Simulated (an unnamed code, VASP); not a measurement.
**MgIn2N2 in VASP and in the unnamed code**

POSCAR

```
MgIn2N2
1.0
    1.6892965477      0.9753158166      7.6934971924
   -1.6892965477      0.9753158166      7.6934971924
    0.0000000000     -1.9506316332      7.6934971924
Mg In N
1 2 2
Direct
    0.0000000000      0.0000000000      0.0000000000
    0.4386393322      0.4386393322      0.4386393322
    0.5613606678      0.5613606678      0.5613606678
    0.2764592476      0.2764592476      0.2764592476
    0.7235407524      0.7235407524      0.7235407524
```

File INCAR.step1:

```
PREC     = Accurate       # precision mode
ENCUT    = 520            # plane-wave cutoff, eV
ISMEAR   = -1             # smearing method
SIGMA    = 0.02           # smearing width, eV
LREAL    = False          # projectors in reciprocal space
LASPH    = True           # aspherical terms in the spheres
NELM     = 80             # most SCF steps
NBANDS   = 27             # bands
GGA      = PE             # functional
ALGO     = Normal         # electronic algorithm
EDIFF    = 1E-4           # SCF threshold, eV
LWAVE    = True           # write WAVECAR
LCHARG   = False          # write CHGCAR
```

Contents of INCAR.step2:

```
PREC     = Accurate       # precision mode
ENCUT    = 520            # plane-wave cutoff, eV
EDIFF    = 1E-6           # SCF threshold, eV
ISMEAR   = -1             # smearing method
SIGMA    = 0.02           # smearing width, eV
LREAL    = False          # projectors in reciprocal space
LASPH    = True           # aspherical terms in the spheres
NELM     = 80             # most SCF steps
ALGO     = Normal         # electronic algorithm
ISIF     = 2              # what is computed and relaxed
LWAVE    = False          # write WAVECAR
LCHARG   = True           # write CHGCAR
METAGGA  = R2SCAN         # meta-GGA
LMIXTAU  = True         
LELF     = True           # ELF
LVHAR    = True         
NBANDS   = 27             # bands
ISTART   = 1
```

File KPOINTS:

```
Automatic mesh
0
Gamma
  10 10 10
```

Input for the unnamed code:

```yaml
crystal:
  lattice:
    - [1.6892965477, 0.9753158166, 7.6934971924]
    - [-1.6892965477, 0.9753158166, 7.6934971924]
    - [0.0, -1.9506316332, 7.6934971924]
  atoms:
    - { symbol: Mg, position: [0.0, 0.0, 0.0] }
    - { symbol: In, position: [0.4386393322, 0.4386393322, 0.4386393322] }
    - { symbol: In, position: [0.5613606678, 0.5613606678, 0.5613606678] }
    - { symbol: "N", position: [0.2764592476, 0.2764592476, 0.2764592476] }
    - { symbol: "N", position: [0.7235407524, 0.7235407524, 0.7235407524] }
kpoints:
  mp_grid: { grid: [10, 10, 10] }
  band_path:
    path:
      - [0.0, 0.0, 0.0]
      - [0.5, 0.5, 0.5]
      - [0.8230796495, 0.1769203505, 0.5]
      - [0.5, -0.1769203505, 0.1769203505]
      - [0.5, 0.0, 0.0]
      - [0.3384601753, -0.3384601753, 0.0]
      - [0.6615398247, 0.0, 0.3384601753]
      - [0.5, 0.0, 0.5]
      - [0.442708, -0.5, -0.442708]
    npoints: 1
hamiltonian:
  xc: r2scan
scf:
  occupations: { method: fermi_dirac, width: 0.02 }
  n_extra_bands: 5
output:
  forces: true
  stress: true
  eigenvalues: true
```

Change from the starting cell: biaxial_xy strain +2.2%.

Alike in both runs: task single point; functional r2SCAN; k mesh 10 × 10 × 10; occupations fermi-dirac, width 0.02 eV; no spin polarisation.

```csv
,VASP,unnamed code
version,VASP 6.6.1,unnamed code
potentials or method,"VASP PAW PBE potentials, release 64 (Mg, In_d, N)","plane waves, PAW"
plane-wave cutoff (eV),520,500
valence electrons in the cell,38,46
```

|  | VASP | unnamed code | unnamed code less VASP |
| --- | --- | --- | --- |
| pressure (GPa) | -4.5 | -4.6 | -0.06 |
| traceless stress, the component that is largest in VASP (GPa) | 2.76 | 2.89 | +0.130 |
| rms of the force components (eV/Å) | 0.025 | 0.001 | -0.0240 |

VASP's potentials were made for PBE, not for r2SCAN. Atom by atom the forces differ by 0.024 eV/Å (rms over components). With one functional, cell and mesh, what is left measures potentials, basis and numerics. VASP's potentials hold 38 valence electrons a cell and the unnamed code's 46, so a difference there can come from the potentials and not from the codes.

Run times:

- unnamed code: 18 s of wall time on 4 threads of an Intel Xeon at 2.5 GHz (Skylake/Cascade Lake), started by `dft run input.yaml --threads 4 --pin off --max-ram 4608MiB --backend cpu --events-out ev --progress --plain --runs-dir out`.

Each time is that of a single run on a shared host, so it is rough. A run may also have computed things that aren't shown. The unnamed code was a development build.
